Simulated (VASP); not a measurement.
# Cu (I4/mmm) in VASP: single point with PBE

Aim: the single point of Cu with PBE.

Everything below comes from runs of VASP 6.6.1. Logs are shortened: lines on timing, memory, paths and dates and some standing lists are left out, and cuts for length are marked.

### 1 The cell of the first run

It takes space group I4/mmm (No. 139, tetragonal). Conventional cell: a = 2.951 Å, b = 2.951 Å, c = 2.759 Å, α = 90.00°, β = 90.00°, γ = 90.00°. Within 3.3 Å of Cu (site symmetry 4/mmm) lie 14 Cu at 2.50 to 2.95 Å.

### 2 Single point, PBE

INCAR reads:

```
  PREC = Accurate
  ENCUT = 520
  EDIFF = 1E-6
  ISMEAR = 0
  SIGMA = 0.15
  LREAL = False
  LASPH = True
  NELM = 60
  ALGO = Fast
  ISIF = 2
  LWAVE = False
  LCHARG = False
  GGA = PE
  NBANDS = 54
  KPAR = 4
```

KPOINTS reads:

```
Automatic mesh
0
Gamma
  21 20 5
```

POSCAR reads:

```
Cu
1.0
    0.0000000000      0.0000000000     -2.7591133678
   -2.9510604865      0.0000000000      0.0000000000
    0.0000000000     11.8042419459      0.0000000000
Cu
8
Direct
    0.5000000000      0.5000000000      0.1250000000
    0.0000000000      0.0000000000      0.0000000000
    0.5000000000      0.5000000000      0.3750000000
    0.0000000000      0.0000000000      0.2500000000
    0.5000000000      0.5000000000      0.6250000000
    0.0000000000      0.0000000000      0.5000000000
    0.5000000000      0.5000000000      0.8750000000
    0.0000000000      0.0000000000      0.7500000000
```

Potentials or basis: VASP PAW PBE potentials, release 64 (Cu).

Started as:

```bash
$ cat potpaw_PBE.64/Cu/POTCAR > POTCAR
$ mpirun -np 4 vasp_std > vasp.out
```

OUTCAR:

```text
PREC = Accurate
   ENCUT = 520
   EDIFF = 1E-6
   ISMEAR = 0
   LREAL = False
   LASPH = True
   NELM = 60
   ISIF = 2
   GGA = PE

 ion  position               nearest neighbor table
   1  0.500  0.500  0.125-   2 2.50   4 2.50   2 2.50   4 2.50   2 2.50   4 2.50   2 2.50   4 2.50

   2  0.000  0.000  0.000-   1 2.50   7 2.50   1 2.50   7 2.50   1 2.50   7 2.50   1 2.50   7 2.50

   3  0.500  0.500  0.375-   4 2.50   6 2.50   4 2.50   6 2.50   4 2.50   6 2.50   4 2.50   6 2.50
[... 7 lines left out ...]
   7  0.500  0.500  0.875-   2 2.50   8 2.50   2 2.50   8 2.50   2 2.50   8 2.50   2 2.50   8 2.50

   8  0.000  0.000  0.750-   5 2.50   7 2.50   5 2.50   7 2.50   5 2.50   7 2.50   5 2.50   7 2.50

  LATTYP: Found a simple orthorhombic cell.
 ALAT       =     2.7591133678
 B/A-ratio  =     1.0695684059
 C/A-ratio  =     4.2782736236

  Lattice vectors:

 A1 = (   0.0000000000,   0.0000000000,  -2.7591133678)
 A2 = (  -2.9510604865,   0.0000000000,   0.0000000000)
 A3 = (   0.0000000000,  11.8042419459,   0.0000000000)

Analysis of symmetry for initial positions (statically):
=====================================================================
 Subroutine PRICEL returns following result:

  LATTYP: Found a body centered tetragonal cell.
 ALAT       =     2.9510604865
 C/A-ratio  =     0.9349565624

  Lattice vectors:

 A1 = (  -1.4755302432,   1.4755302432,   1.3795566839)
 A2 = (   1.4755302432,  -1.4755302432,   1.3795566839)
 A3 = (   1.4755302432,   1.4755302432,  -1.3795566839)

   8 primitive cells build up your supercell.

 Routine SETGRP: Setting up the symmetry group for a
 simple orthorhombic supercell.

 Subroutine GETGRP returns: Found  8 space group operations
 (whereof  8 operations were pure point group operations)
 out of a pool of  8 trial point group operations.

The static configuration has the point symmetry D_2h.

Analysis of symmetry for dynamics (positions and initial velocities):
=====================================================================
 Subroutine PRICEL returns following result:

  LATTYP: Found a body centered tetragonal cell.
 ALAT       =     2.9510604865
 C/A-ratio  =     0.9349565624

  Lattice vectors:

[... 112 lines left out ...]
   LREAL  =      F    real-space projection
   EDIFFG = 0.1E-04   stopping-criterion for IOM
   NSW    =      0    number of steps for IOM
   IBRION =     -1    ionic relax: 0-MD 1-quasi-New 2-CG
   NFREE  =      0    steps in history (QN), initial steepest desc. (CG)
   ISIF   =      2    stress and relaxation
   ISYM   =      2    0-nonsym 1-usesym 2-fastsym
   POTIM  = 0.5000    time-step for ionic-motion
   TEBEG  =    0.0;   TEEND  =   0.0 temperature during run
   PSTRESS=    0.0 pullay stress
   NELECT =      88.0000    total number of electrons
   NUPDOWN=      -1.0000    fix difference up-down
   EMIN   =  10.00;   EMAX   =-10.00  energy-range for DOS
   EFERMI =   0.00;   METHOD = LEGACY
   ISMEAR =     0;   SIGMA  =   0.15  broadening in eV -4-tet -1-fermi 0-gaus
   EFERMI_NEDOS =   21; number of points for ismear=-14 and -15
   IALGO  =     68    algorithm
   IMIX   =      4    mixing-type and parameters
     AMIX     =   0.40;   BMIX     =  1.00
     AMIX_MAG =   1.60;   BMIX_MAG =  1.00
  volume/ion in A,a.u.               =      12.01        81.08
  Fermi-wavevector in a.u.,A,eV,Ry     =   1.589671  3.004042 34.382637  2.527053
  Thomas-Fermi vector in A             =   2.688484
   LORBIT       =      0    0 simple, 1 ext, 2 COOP (PROOUT), +10 PAW based schemes
   GGA     = PE    functional components
   LHFCALC =     F    Hartree Fock is set to
   AEXX    =    0.0000 exact exchange contribution
   IVDW    =     0    specifies the selected vdW correction
   LEPSILON=     F    determine dielectric tensor
   LRPA    =     F    only Hartree local field effects (RPA)
 non-spin polarized calculation
 RMM-DIIS sequential band-by-band and
 Gauss-broadening in eV      SIGMA  =   0.15
  energy-cutoff  :      520.00
  volume of cell :       96.11
 maximum number of plane-waves:      2619
 NGX is ok and might be reduce to    24

 number of electron      88.0000070 magnetization

 Free energy of the ion-electron system (eV)
  ---------------------------------------------------
  ext. energy  EPLUGINS =         0.00000000
  ---------------------------------------------------
  free energy    TOTEN  =       -29.56043595 eV

  energy without entropy =      -29.53323875  energy(sigma->0) =      -29.54683735

 E-fermi :   7.3715     XC(G=0): -12.6275

 val. band max:        7.3695693072   @ k =   0.4762   0.0500   0.2000
 cond. band min:       7.3787061607   @ k =   0.0000   0.4000   0.2000
 fundamental gap:      0.0091368535
 Fermi energy:         7.3714831216

 k-point     1 :       0.0000    0.0000    0.0000
  band No.  band energies     occupation
      1      -1.8406      2.00000
      2      -0.7289      2.00000
      3      -0.7289      2.00000
      4       1.9890      2.00000
      5       1.9890      2.00000
      6       2.8142      2.00000
[... 1357 lines left out ...]
     53      18.5586      0.00000
     54      18.6225      0.00000

 [... further k-points ...]

------------------------ aborting loop because EDIFF is reached ----------------------------------------

  FORCE on cell =-STRESS in cart. coord.  units (eV):
  Direction    XX          YY          ZZ          XY          YZ          ZX
  --------------------------------------------------------------------------------------
  -------------------------------------------------------------------------------------
  Total        0.3531155      0.3508247      0.3194171      0.0000000      0.0000000      0.0000000
  in kB        5.8862898      5.8481019      5.3245505      0.0000000      0.0000000      0.0000000
  external PRESSURE =       5.6863141 kB  Pullay stress =       0.0000000 kB

 VOLUME and BASIS-vectors are now :
 -----------------------------------------------------------------------------
  energy-cutoff  :      520.00
  volume of cell :       96.11
      direct lattice vectors                 reciprocal lattice vectors
     0.000000000  0.000000000 -2.759113368     0.000000000  0.000000000 -0.362435271
    -2.951060486  0.000000000  0.000000000    -0.338861235  0.000000000  0.000000000
     0.000000000 11.804241946  0.000000000     0.000000000  0.084715309  0.000000000

 POSITION                                       TOTAL-FORCE (eV/Angst)
 -----------------------------------------------------------------------------------
     -1.47553      1.47553     -1.37956        -0.000000      0.000000     -0.000000
      0.00000      0.00000      0.00000        -0.000000      0.000000      0.000000
     -1.47553      4.42659     -1.37956        -0.000000     -0.000000     -0.000000
      0.00000      2.95106      0.00000         0.000000      0.000000      0.000000
     -1.47553      7.37765     -1.37956        -0.000000     -0.000000      0.000000
      0.00000      5.90212      0.00000         0.000000     -0.000000     -0.000000
     -1.47553     10.32871     -1.37956        -0.000000      0.000000      0.000000
      0.00000      8.85318      0.00000         0.000000     -0.000000     -0.000000
 -----------------------------------------------------------------------------------
    total drift:                                0.000000     -0.000000     -0.000000

  FREE ENERGIE OF THE ION-ELECTRON SYSTEM (eV)
  ---------------------------------------------------
  free  energy   TOTEN  =       -29.5604359542 eV

  energy  without entropy=      -29.5332387456  energy(sigma->0) =      -29.54683735
```

Run time: 15 min. Hardware: 4 MPI ranks of Oxide Virtual Turin-like, shared host; peak memory 1.1 GiB.

What came out:

```
Free energy            : -29.5604 eV
Pressure               : 0.6 GPa
Band gap on the k mesh : zero (bands 44 and 45 overlap by 3.62 eV)
```
